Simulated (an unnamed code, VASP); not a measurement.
**One calculation of Na2YScC6N6, two programs**

Contents of INCAR:

```
ALGO     = Normal         # electronic algorithm
EDIFF    = 1E-6           # SCF threshold, eV
ENCUT    = 520            # plane-wave cutoff, eV
GGA      = PE             # functional
ISIF     = 2              # what is computed and relaxed
ISMEAR   = 0              # smearing method
ISPIN    = 2              # spin polarisation
LASPH    = T              # aspherical terms in the spheres
LCHARG   = F              # write CHGCAR
LMAXMIX  = 4              # l up to which the mixer works
LORBIT   = 11             # projections on sites
LREAL    = Auto         
LWAVE    = F              # write WAVECAR
MAGMOM   = 0 0 0 0 1 1 1 1 1 1 1 1 1 1 1 1 # initial moments
NBANDS   = 63             # bands
NELM     = 150            # most SCF steps
PREC     = Accurate       # precision mode
SIGMA    = 0.1            # smearing width, eV
```

The input KPOINTS:

```
k-points
0
Gamma
  4 4 4
```

The input POSCAR:

```
Na2YScC6N6
1.0
    0.0000000000      5.8322998732      5.8322998732
    5.8322998732      0.0000000000      5.8322998732
    5.8322998732      5.8322998732      0.0000000000
Na Y Sc C N
2 1 1 6 6
Direct
    0.2500000000      0.2500000000      0.2500000000
    0.7500000000      0.7500000000      0.7500000000
    0.0000000000      0.0000000000      0.0000000000
    0.5000000000      0.5000000000      0.5000000000
    0.7882445026      0.2117554974      0.2117554974
    0.2117554974      0.7882445026      0.2117554974
    0.2117554974      0.2117554974      0.7882445026
    0.2117554974      0.7882445026      0.7882445026
    0.7882445026      0.2117554974      0.7882445026
    0.7882445026      0.7882445026      0.2117554974
    0.6870214108      0.3129785892      0.3129785892
    0.3129785892      0.6870214108      0.3129785892
    0.3129785892      0.3129785892      0.6870214108
    0.3129785892      0.6870214108      0.6870214108
    0.6870214108      0.3129785892      0.6870214108
    0.6870214108      0.6870214108      0.3129785892
```

Input for the unnamed code:

```yaml
crystal:
  lattice:
    - [0.0, 5.8322998732, 5.8322998732]
    - [5.8322998732, 0.0, 5.8322998732]
    - [5.8322998732, 5.8322998732, 0.0]
  atoms:
    - { symbol: Na, position: [0.25, 0.25, 0.25] }
    - { symbol: Na, position: [0.75, 0.75, 0.75] }
    - { symbol: "Y", position: [0.0, 0.0, 0.0] }
    - { symbol: Sc, position: [0.5, 0.5, 0.5] }
    - { symbol: C, position: [0.7882445026, 0.2117554974, 0.2117554974], spin: 1.0 }
    - { symbol: C, position: [0.2117554974, 0.7882445026, 0.2117554974], spin: 1.0 }
    - { symbol: C, position: [0.2117554974, 0.2117554974, 0.7882445026], spin: 1.0 }
    - { symbol: C, position: [0.2117554974, 0.7882445026, 0.7882445026], spin: 1.0 }
    - { symbol: C, position: [0.7882445026, 0.2117554974, 0.7882445026], spin: 1.0 }
    - { symbol: C, position: [0.7882445026, 0.7882445026, 0.2117554974], spin: 1.0 }
    - { symbol: "N", position: [0.6870214108, 0.3129785892, 0.3129785892], spin: 1.0 }
    - { symbol: "N", position: [0.3129785892, 0.6870214108, 0.3129785892], spin: 1.0 }
    - { symbol: "N", position: [0.3129785892, 0.3129785892, 0.6870214108], spin: 1.0 }
    - { symbol: "N", position: [0.3129785892, 0.6870214108, 0.6870214108], spin: 1.0 }
    - { symbol: "N", position: [0.6870214108, 0.3129785892, 0.6870214108], spin: 1.0 }
    - { symbol: "N", position: [0.6870214108, 0.6870214108, 0.3129785892], spin: 1.0 }
basis:
  ecutwfc: 420
kpoints:
  mp_grid: { grid: [4, 4, 4] }
hamiltonian:
  xc: pbe
scf:
  occupations: { method: gaussian, width: 0.1 }
  lower_state_search: "off"
output:
  forces: true
  stress: true
  eigenvalues: true
  populations: true
magnetization:
  spin_polarized: true
```

Alike in both runs: task single point; functional PBE; k mesh 4 × 4 × 4; occupations gaussian, width 0.1 eV; collinear spin.

```csv
,VASP,unnamed code
version,VASP 6.6.1,unnamed code
potentials or method,"VASP PAW PBE potentials, release 64 (Na_pv, Y_sv, Sc_sv, C, N)","scalar-relativistic, plane waves, PAW"
plane-wave cutoff (eV),520,420
valence electrons in the cell,90,94
```

|  | VASP | unnamed code | unnamed code less VASP |
| --- | --- | --- | --- |
| gap on the k mesh at the Fermi level (eV) | none | none | - |
| pressure (GPa) | 0.3 | 0.0 | -0.31 |
| rms of the force components (eV/Å) | 0.170 | 0.001 | -0.1688 |
| net moment per atom (μB) | 0.00 | 0.00 | 0.000 |

Atom by atom the forces differ by 0.171 eV/Å (rms over components). A gap of «none» marks a metal or a gap that the smearing closes. One of these differences is far larger than is usual between the two programs; its cause wasn't traced. The functional is the same, so the differences come from potentials, cutoffs and numerics. VASP's potentials hold 90 valence electrons a cell and the unnamed code's 94, so a difference there can come from the potentials and not from the codes. The unnamed code's warnings: seeded moment not kept.

Noted on VASP's run: the standard files for N, O and F lose accuracy on very short bonds.

Time and hardware:

|  | unnamed code | VASP |
| --- | --- | --- |
| wall time | 33 s | not given |
| run on | 1 thread | 1 core |
| processor | Intel Xeon Platinum 8488C (Sapphire Rapids) | Intel Xeon 8259CL |
| launch command | `dft run input.yaml --threads 1 --pin off --max-ram 2560MiB --backend cpu --events-out ev --progress --plain --runs-dir out` | `mpirun -np 1 vasp_std > vasp.out` |

Each run was timed once on a shared host, so it is rough. A time includes anything else that the run computed. The unnamed code was a development build.
